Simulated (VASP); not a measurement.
# LaTlPd (P1) in VASP: notebook

LaTlPd is run at these levels: LDA; tasks: single point.

Everything below comes from runs of VASP 6.6.1. Logs are shortened: lines on timing, memory, paths and dates and some standing lists are left out, and cuts for length are marked.

## (1) The cell of the first run

The typed cell holds 18 atoms: a = 8.006 Å, b = 8.006 Å, c = 7.983 Å, α = 90.00°, β = 90.00°, γ = 120.00°.

## (2) Single point, LDA

INCAR reads:

```
SYSTEM = LaTlPd
ALGO = Normal
EDIFF = 1E-6
ENCUT = 400
GGA = CA
GGA_COMPAT = .FALSE.
ISIF = 2
ISMEAR = -1
LASPH = .TRUE.
LCHARG = .TRUE.
LELF = .TRUE.
LMAXMIX = 6
LREAL = .FALSE.
LVHAR = .TRUE.
LWAVE = .FALSE.
NBANDS = 117
NELM = 200
PREC = Accurate
SIGMA = 0.3
```

KPOINTS reads:

```
k-points
0
G
  2 2 2
  0 0 0
```

POSCAR reads:

```
LaTlPd
1.0
    8.0061840000      0.0000000000      0.0000000000
   -4.0030920000      6.9335590000      0.0000000000
    0.0000000000      0.0000000000      7.9828210000
La Tl Pd
6 6 6
Direct
    0.5217641522     -0.0164273499      0.2790116426
    0.3723896110      0.3741657062      0.2434477737
   -0.0053152670      0.6190327363      0.2063180422
    0.5951080560      0.1176452093      0.7192820683
    0.2966305331      0.4135250021      0.8165409196
   -0.0075699179      0.6160472565      0.6964831104
    0.2154988500     -0.0206531739     -0.0308662815
    0.7007360855      0.7632155434      0.0721674706
   -0.0482003873      0.2515302747      0.0565714802
    0.2530950749      0.0580365726      0.5059614891
    0.7264157739      0.7749555459      0.5275202839
   -0.0473531171      0.2316414990      0.4566806646
    0.3659115159      0.7093903722      0.0031066712
    0.5898947672      0.2903270889     -0.0222227205
   -0.0288030175     -0.0397198610      0.2903610140
    0.3127202603      0.6453251498      0.4426004291
    0.6065848723      0.3646756305      0.4585972803
   -0.0828200344      0.0326816286      0.8006818642
```

Potentials or basis: VASP PAW LDA potentials, release 64 (La, Tl_d, Pd).

The run is started by

```sh
> cat potpaw_LDA.64/La/POTCAR potpaw_LDA.64/Tl_d/POTCAR potpaw_LDA.64/Pd/POTCAR > POTCAR
> mpirun -np 1 vasp_std > vasp.out
```

OUTCAR:

```text
SYSTEM = LaTlPd
   EDIFF = 1E-6
   ENCUT = 400
   GGA = CA
   ISIF = 2
   ISMEAR = -1
   LASPH = .TRUE.
   LREAL = .FALSE.
   NELM = 200
   PREC = Accurate

 ion  position               nearest neighbor table
   1  0.522  0.984  0.279-  16 2.70  13 2.91  10 3.09  17 3.12   8 3.23  14 3.28  12 3.32   7 3.47
                            11 3.49   9 3.50   4 3.64
   2  0.372  0.374  0.243-  17 2.57  16 2.92  14 3.02  10 3.05   8 3.21  15 3.29  13 3.32   9 3.35
                            12 3.41   5 3.50   7 3.52  11 3.79
   3  0.995  0.619  0.206-  15 2.91   9 3.03  16 3.09  13 3.14   7 3.15   8 3.28  17 3.40  14 3.50
                            12 3.56  10 3.88
   4  0.595  0.118  0.719-  14 2.50  17 2.84  18 3.05  10 3.05  12 3.29   7 3.33   1 3.64   6 3.66
                             9 3.67  11 3.72
   5  0.297  0.414  0.817-  13 2.61  18 3.05   9 3.07  14 3.23   7 3.43  16 3.48   2 3.50  10 3.66
                             8 3.66   6 3.66  12 3.73
   6  0.992  0.616  0.696-  16 3.18  11 3.27  17 3.31   7 3.35  10 3.44  12 3.50   4 3.66   5 3.66

   7  0.215  0.979  0.969-  14 2.78  18 2.95  13 2.97   3 3.15  15 3.18   4 3.33   6 3.35   5 3.43
                             1 3.47   2 3.52   8 3.68  10 3.74   9 3.78
   8  0.701  0.763  0.072-  13 2.55  15 2.61  18 2.94   2 3.21   1 3.23   3 3.28   9 3.39  14 3.51
                            11 3.64   5 3.66   7 3.68
   9  0.952  0.252  0.057-  18 2.61   3 3.03  15 3.05   5 3.07  14 3.13  12 3.20   2 3.35   8 3.39
                             1 3.50  13 3.53   4 3.67   7 3.78
  10  0.253  0.058  0.506-  15 2.63  17 2.69   2 3.05   4 3.05   1 3.09  12 3.35   6 3.44  18 3.50
                            16 3.60   5 3.66  11 3.66   7 3.74   3 3.88
  11  0.726  0.775  0.528-  15 2.59  18 2.86  17 2.98  16 3.01  12 3.22   6 3.27   1 3.49   8 3.64
                            10 3.66   4 3.72   2 3.79
  12  0.953  0.232  0.457-  15 2.61  18 3.12  16 3.12   9 3.20  11 3.22   4 3.29   1 3.32  10 3.35
                             2 3.41  17 3.43   6 3.50   3 3.56   5 3.73
  13  0.366  0.709  0.003-   8 2.55   5 2.61   1 2.91   7 2.97   3 3.14   2 3.32   9 3.53
  14  0.590  0.290  0.978-   4 2.50   7 2.78   2 3.02   9 3.13   5 3.23   1 3.28   3 3.50   8 3.51

  15  0.971  0.960  0.290-  11 2.59   8 2.61  12 2.61  10 2.63   3 2.91   9 3.05   7 3.18   2 3.29

  16  0.313  0.645  0.443-   1 2.70   2 2.92  11 3.01   3 3.09  12 3.12   6 3.18   5 3.48  10 3.60

  17  0.607  0.365  0.459-   2 2.57  10 2.69   4 2.84  11 2.98   1 3.12   6 3.31   3 3.40  12 3.43

  18  0.917  0.033  0.801-   9 2.61  11 2.86   8 2.94   7 2.95   5 3.05   4 3.05  12 3.12  10 3.50

  LATTYP: Found a hexagonal cell.
 ALAT       =     8.0061840000
 C/A-ratio  =     0.9970818807

  Lattice vectors:

 A1 = (   8.0061840000,   0.0000000000,   0.0000000000)
 A2 = (  -4.0030920000,   6.9335590000,   0.0000000000)
 A3 = (   0.0000000000,   0.0000000000,   7.9828210000)

Analysis of symmetry for initial positions (statically):
=====================================================================
 Subroutine PRICEL returns:
 Original cell was already a primitive cell.

 Routine SETGRP: Setting up the symmetry group for a
 hexagonal supercell.

 Subroutine GETGRP returns: Found  1 space group operations
 (whereof  1 operations were pure point group operations)
 out of a pool of 24 trial point group operations.

The static configuration has the point symmetry C_1 .

Analysis of symmetry for dynamics (positions and initial velocities):
=====================================================================
 Subroutine PRICEL returns:
 Original cell was already a primitive cell.

 Routine SETGRP: Setting up the symmetry group for a
 hexagonal supercell.

 Subroutine GETGRP returns: Found  1 space group operations
 (whereof  1 operations were pure point group operations)
 out of a pool of 24 trial point group operations.

The dynamic configuration has the point symmetry C_1 .

 Subroutine INISYM returns: Found  1 space group operations
 (whereof  1 operations are pure point group operations),
 and found     1 'primitive' translations

----------------------------------------------------------------------------------------

                                     Primitive cell

  volume of cell :     443.1372

  direct lattice vectors                    reciprocal lattice vectors
     8.006184000  0.000000000  0.000000000     0.124903450  0.072113037  0.000000000
    -4.003092000  6.933559000  0.000000000     0.000000000  0.144226075  0.000000000
     0.000000000  0.000000000  7.982821000     0.000000000  0.000000000  0.125269000
[... 50 lines left out ...]
 Grid dimensions read from file:
 generate k-points for:    2    2    2

 Generating k-lattice:

  Cartesian coordinates                     Fractional coordinates (reciprocal lattice)
     0.062451725  0.036056519  0.000000000     0.500000000  0.000000000  0.000000000
     0.000000000  0.072113037  0.000000000     0.000000000  0.500000000  0.000000000
     0.000000000  0.000000000  0.062634500     0.000000000  0.000000000  0.500000000

  Length of vectors
     0.072113040  0.072113037  0.062634500

  Shift w.r.t. Gamma in fractional coordinates (k-lattice)
     0.000000000  0.000000000  0.000000000

 Subroutine IBZKPT returns following result:
 ===========================================

 Found      8 irreducible k-points:

 Following reciprocal coordinates:
            Coordinates               Weight
  0.000000  0.000000  0.000000      1.000000
  0.500000  0.000000  0.000000      1.000000
  0.000000  0.500000  0.000000      1.000000
  0.500000  0.500000  0.000000      1.000000
  0.000000  0.000000  0.500000      1.000000
  0.500000  0.000000  0.500000      1.000000
  0.000000  0.500000  0.500000      1.000000
  0.500000  0.500000  0.500000      1.000000
   k-points           NKPTS =      8   k-points in BZ     NKDIM =      8   number of bands    NBANDS=    117
   number of dos      NEDOS =    301   number of ions     NIONS =     18
   total plane-waves  NPLWV = 157464
   dimension x,y,z NGX =    54 NGY =   54 NGZ =   54
   dimension x,y,z NGXF=   108 NGYF=  108 NGZF=  108
   ions per type =               6   6   6
   NGX,Y,Z   is equivalent  to a cutoff of  11.21, 11.21, 11.25 a.u.
   NGXF,Y,Z  is equivalent  to a cutoff of  22.43, 22.43, 22.49 a.u.
 SYSTEM =  LaTlPd
   PREC   = accura    normal or accurate (medium, high low for compatibility)
   ISTART =      0    job   : 0-new  1-cont  2-samecut
   ICHARG =      2    charge: 1-file 2-atom 10-const
   ISPIN  =      1    spin polarized calculation?
   LNONCOLLINEAR =      F non collinear calculations
   LSORBIT =      F    spin-orbit coupling
   LASPH  =      T    aspherical Exc in radial PAW
   ENCUT  =  400.0 eV  29.40 Ry    5.42 a.u.  13.06 13.06 13.02*2*pi/ulx,y,z
   NELM   =    200;   NELMIN=  2; NELMDL= -5     # of ELM steps
   EDIFF  = 0.1E-05   stopping-criterion for ELM
   LREAL  =      F    real-space projection
   EDIFFG = 0.1E-04   stopping-criterion for IOM
   NSW    =      0    number of steps for IOM
   IBRION =     -1    ionic relax: 0-MD 1-quasi-New 2-CG
   NFREE  =      0    steps in history (QN), initial steepest desc. (CG)
   ISIF   =      2    stress and relaxation
   ISYM   =      2    0-nonsym 1-usesym 2-fastsym
   POTIM  = 0.5000    time-step for ionic-motion
   TEBEG  =    0.0;   TEEND  =   0.0 temperature during run
   PSTRESS=    0.0 pullay stress
   NELECT =     204.0000    total number of electrons
   NUPDOWN=      -1.0000    fix difference up-down
   EMIN   =  10.00;   EMAX   =-10.00  energy-range for DOS
   EFERMI =   0.00;   METHOD = LEGACY
   ISMEAR =    -1;   SIGMA  =   0.30  broadening in eV -4-tet -1-fermi 0-gaus
   EFERMI_NEDOS =   21; number of points for ismear=-14 and -15
   IALGO  =     38    algorithm
   IMIX   =      4    mixing-type and parameters
     AMIX     =   0.40;   BMIX     =  1.00
     AMIX_MAG =   1.60;   BMIX_MAG =  1.00
  volume/ion in A,a.u.               =      24.62       166.14
  Fermi-wavevector in a.u.,A,eV,Ry     =   1.264073  2.388752 21.740485  1.597881
  Thomas-Fermi vector in A             =   2.397397
   LORBIT       =      0    0 simple, 1 ext, 2 COOP (PROOUT), +10 PAW based schemes
   GGA     = CA    functional components
   LHFCALC =     F    Hartree Fock is set to
   AEXX    =    0.0000 exact exchange contribution
   IVDW    =     0    specifies the selected vdW correction
   LEPSILON=     F    determine dielectric tensor
   LRPA    =     F    only Hartree local field effects (RPA)
 non-spin polarized calculation
  energy-cutoff  :      400.00
  volume of cell :      443.14
 maximum number of plane-waves:      8066
 NGX is ok and might be reduce to    54
   NGX = 27   NGY = 27   NGZ = 27

 number of electron     203.9999991 magnetization

 Free energy of the ion-electron system (eV)
  ---------------------------------------------------
  ext. energy  EPLUGINS =         0.00000000
  ---------------------------------------------------
  free energy    TOTEN  =       -99.21725190 eV

  energy without entropy =      -95.79833547  energy(sigma->0) =      -97.50779368

 E-fermi :   8.5508     XC(G=0): -11.0958

 val. band max:        8.5225145030   @ k =   0.5000   0.0000   0.5000
 cond. band min:       8.5587528353   @ k =   0.5000   0.5000   0.0000
 fundamental gap:      0.0362383323
 Fermi energy:         8.5508168796

 k-point     1 :       0.0000    0.0000    0.0000
  band No.  band energies     occupation
      1     -24.2741      2.00000
      2     -24.0321      2.00000
      3     -23.9177      2.00000
      4     -23.8570      2.00000
      5     -23.7603      2.00000
      6     -23.7195      2.00000
[... 925 lines left out ...]
    113      10.0136      0.01514
    114      10.0565      0.01314
 [bands above 114 left out]

------------------------ aborting loop because EDIFF is reached ----------------------------------------

  FORCE on cell =-STRESS in cart. coord.  units (eV):
  Direction    XX          YY          ZZ          XY          YZ          ZX
  --------------------------------------------------------------------------------------
  -------------------------------------------------------------------------------------
  Total        4.1235421      3.4294682      7.5825662      0.3551466      1.2550133     -0.6563175
  in kB       14.9088052     12.3993579     27.4150233      1.2840445      4.5375428     -2.3729380
  external PRESSURE =      18.2410621 kB  Pullay stress =       0.0000000 kB

 VOLUME and BASIS-vectors are now :
 -----------------------------------------------------------------------------
  energy-cutoff  :      400.00
  volume of cell :      443.14
      direct lattice vectors                 reciprocal lattice vectors
     8.006184000  0.000000000  0.000000000     0.124903450  0.072113037  0.000000000
    -4.003092000  6.933559000  0.000000000     0.000000000  0.144226075  0.000000000
     0.000000000  0.000000000  7.982821000     0.000000000  0.000000000  0.125269000

 POSITION                                       TOTAL-FORCE (eV/Angst)
 -----------------------------------------------------------------------------------
      0.24001      6.81966      2.22730         0.492596      0.466328     -0.959007
      1.48360      2.59430      1.94340        -0.722451      0.806882     -0.744827
      5.48558      4.29210      1.64700        -0.260948     -0.508146      0.868150
      4.29360      0.81570      5.74190         1.147126     -1.531312      0.572805
      0.71950      2.86720      6.51830         1.266432      0.121604     -1.965540
      5.47948      4.27140      5.55990        -0.045277      0.166934      0.125236
[... 10 lines left out ...]
      3.39660      2.52850      3.66090         1.121997      0.806126      0.571198
      7.21228      0.22660      6.39170         0.563685     -0.549985     -0.791027
 -----------------------------------------------------------------------------------
    total drift:                               -0.000084      0.000047      0.000426

  FREE ENERGIE OF THE ION-ELECTRON SYSTEM (eV)
  ---------------------------------------------------
  free  energy   TOTEN  =       -99.2172518965 eV

  energy  without entropy=      -95.7983354734  energy(sigma->0) =      -97.50779368
```

Run time: 35 min. Hardware: 1 thread of AMD EPYC 7R13, shared host; peak memory 0.44 GiB.

Results:

```
Free energy            : -99.2173 eV
Pressure               : 1.8 GPa
Largest force          : 2.341 eV/Å
Band gap on the k mesh : zero (bands 102 and 103 overlap by 0.12 eV)
```

Forces on the atoms (eV/Å):
```
La   0.493  0.466 -0.959
La  -0.722  0.807 -0.745
La  -0.261 -0.508  0.868
La   1.147 -1.531  0.573
La   1.266  0.122 -1.966
La  -0.045  0.167  0.125
Tl  -0.333  0.204 -0.150
Tl   1.029 -0.211 -1.387
Tl  -0.760 -0.431  0.190
Tl  -1.028 -1.264  1.398
Tl  -0.886 -1.070  0.893
Tl  -0.329  1.489  1.025
Pd  -1.790  0.169 -0.090
Pd   0.064  1.221  1.049
Pd   0.810  0.413 -1.439
Pd  -0.340 -0.298  0.833
Pd   1.122  0.806  0.571
Pd   0.564 -0.550 -0.791
```

Levels at points of the mesh, in eV from the Fermi level:
| k point | band 99 | band 100 | band 101 | band 102 | band 103 | band 104 | band 105 | band 106 |
| --- | --- | --- | --- | --- | --- | --- | --- | --- |
| (0.00, 0.00, 0.00) | -0.64 | -0.29 | 0.03 | 0.13 | 0.28 | 0.43 | 0.71 | 0.80 |
| (0.50, 0.00, 0.00) | -0.64 | -0.50 | -0.20 | -0.12 | 0.01 | 0.16 | 0.23 | 0.58 |
| (0.00, 0.50, 0.00) | -0.53 | -0.32 | -0.20 | -0.10 | 0.08 | 0.21 | 0.55 | 0.59 |
| (0.50, 0.50, 0.00) | -0.63 | -0.59 | -0.42 | -0.27 | 0.01 | 0.05 | 0.33 | 0.57 |
| (0.00, 0.00, 0.50) | -0.74 | -0.50 | -0.15 | -0.06 | 0.19 | 0.41 | 0.47 | 0.82 |
| (0.50, 0.00, 0.50) | -0.60 | -0.46 | -0.38 | -0.03 | 0.19 | 0.37 | 0.50 | 0.68 |
| (0.00, 0.50, 0.50) | -0.51 | -0.38 | -0.14 | -0.08 | 0.20 | 0.29 | 0.46 | 0.53 |
| (0.50, 0.50, 0.50) | -0.71 | -0.57 | -0.26 | -0.06 | 0.04 | 0.34 | 0.48 | 0.52 |

Caveat: the k points lie up to 0.45 Å⁻¹ apart; so wide a smearing shifts energies and pressures; spin-orbit coupling is left out, which moves the levels of the heavy elements; forces of over 1 eV/Å act on the atoms, so gaps and moduli don't describe the material at rest.

## (3) Single point, LDA

This run uses another cell than the first one, of 21.60 Å³/atom.

INCAR reads:

```
SYSTEM = LaTlPd
PREC = Accurate
ENCUT = 520
EDIFF = 1E-7
ISMEAR = -1
SIGMA = 0.3
LREAL = Auto
LASPH = .True.
NELM = 80
ALGO = Normal
ISIF = 2
LWAVE = .False.
LCHARG = .False.
GGA = CA
NBANDS = 117
```

KPOINTS reads:

```
regular mesh
0
Gamma
  2 2 2
  0 0 0
```

POSCAR reads:

```
LaTlPd
1.0
    7.8232790000      0.0000000000      0.0000000000
   -3.9116390000      6.7751580000      0.0000000000
    0.0000000000      0.0000000000      7.3340530000
La Tl Pd
6 6 6
Direct
    0.6223325576      0.0387002045      0.2164696655
    0.3835296955      0.3874743585      0.2528751837
    0.0331853617      0.6495789471      0.2554112985
    0.6183728600      0.0064943135      0.7861001277
    0.3927150166      0.4398716606      0.7753284575
   -0.0395162621      0.6191147129      0.7642977219
    0.2859444662      0.0279993470      0.0156393743
    0.7768399528      0.7778416385      0.0327922364
   -0.0165510803      0.2820598427     -0.0114670565
    0.3337263645      0.0517773903      0.5531048112
    0.6912743802      0.7567498795      0.4689767036
   -0.0366337097      0.2539866967      0.5139177478
    0.3368270439      0.6763384706      0.0530947895
    0.6487726364      0.3251141892     -0.0021952391
    0.0191859205     -0.0104056614      0.2915713862
    0.2975111654      0.6330627271      0.4967785207
    0.6539386108      0.3966992356      0.5205852753
    0.0131735387      0.0221544649      0.7523534395
```

Potentials or basis: VASP PAW LDA potentials, release 64 (La, Tl_d, Pd).

The run is started by

```sh
> cat potpaw_LDA.64/La/POTCAR potpaw_LDA.64/Tl_d/POTCAR potpaw_LDA.64/Pd/POTCAR > POTCAR
> mpirun -np 1 vasp_std > vasp.out
```

Wall time 43 min (1 thread of Intel Xeon Platinum 8375C at 2.90GHz (Ice Lake), shared host); peak memory 0.51 GiB.

It converged, with:

```yaml
Free_energy: -100.4529 eV
Pressure: 11.1 GPa
Largest_force: 2.859 eV/Å
Band_gap_on_the_k_mesh: zero (bands 102 and 103 overlap by 0.20 eV)
```

Forces on the atoms (eV/Å):
```
La  -0.212 -0.387  2.825
La  -0.250  0.381  0.491
La  -0.163 -1.472  1.210
La  -0.553 -1.303 -1.151
La  -0.001  0.180 -0.299
La   1.220  0.287 -1.114
Tl  -1.604 -1.225 -1.081
Tl  -1.094 -1.028 -0.519
Tl   1.554  1.116  0.612
Tl  -1.277 -1.613 -0.796
Tl   0.565  0.140  0.986
Tl   0.045  1.004 -0.385
Pd  -0.061 -0.099 -0.969
Pd   0.006  2.052 -0.113
Pd   0.404  1.507  0.513
Pd  -0.220  0.952  0.216
Pd   1.283 -0.234 -0.233
Pd   0.357 -0.259 -0.193
```

Stress tensor (GPa, compression positive):
```
11.12  0.39  0.08
 0.39 10.43 -0.36
 0.08 -0.36 11.74
```

Levels at points of the mesh, in eV from the Fermi level:
```tsv
k point	band 100	band 101	band 102	band 103	band 104	band 105
(0.00, 0.00, 0.00)	-0.41	-0.10	0.02	0.25	0.63	0.66
(0.50, 0.00, 0.00)	-0.41	-0.30	-0.19	-0.06	0.18	0.27
(0.00, 0.50, 0.00)	-0.53	-0.37	-0.27	0.03	0.41	0.48
(0.50, 0.50, 0.00)	-0.42	-0.34	-0.26	-0.13	0.13	0.37
(0.00, 0.00, 0.50)	-0.30	-0.24	-0.04	0.14	0.31	0.55
(0.50, 0.00, 0.50)	-0.49	-0.29	-0.21	0.06	0.50	0.75
(0.00, 0.50, 0.50)	-0.46	-0.34	0.07	0.12	0.21	0.60
(0.50, 0.50, 0.50)	-0.49	-0.34	0.00	0.16	0.45	0.48
```

Caveat: the k points lie up to 0.46 Å⁻¹ apart; the atoms stand as in a frame of molecular dynamics; so wide a smearing shifts energies and pressures; spin-orbit coupling is left out, which moves the levels of the heavy elements; forces of over 1 eV/Å act on the atoms, so gaps and moduli don't describe the material at rest.
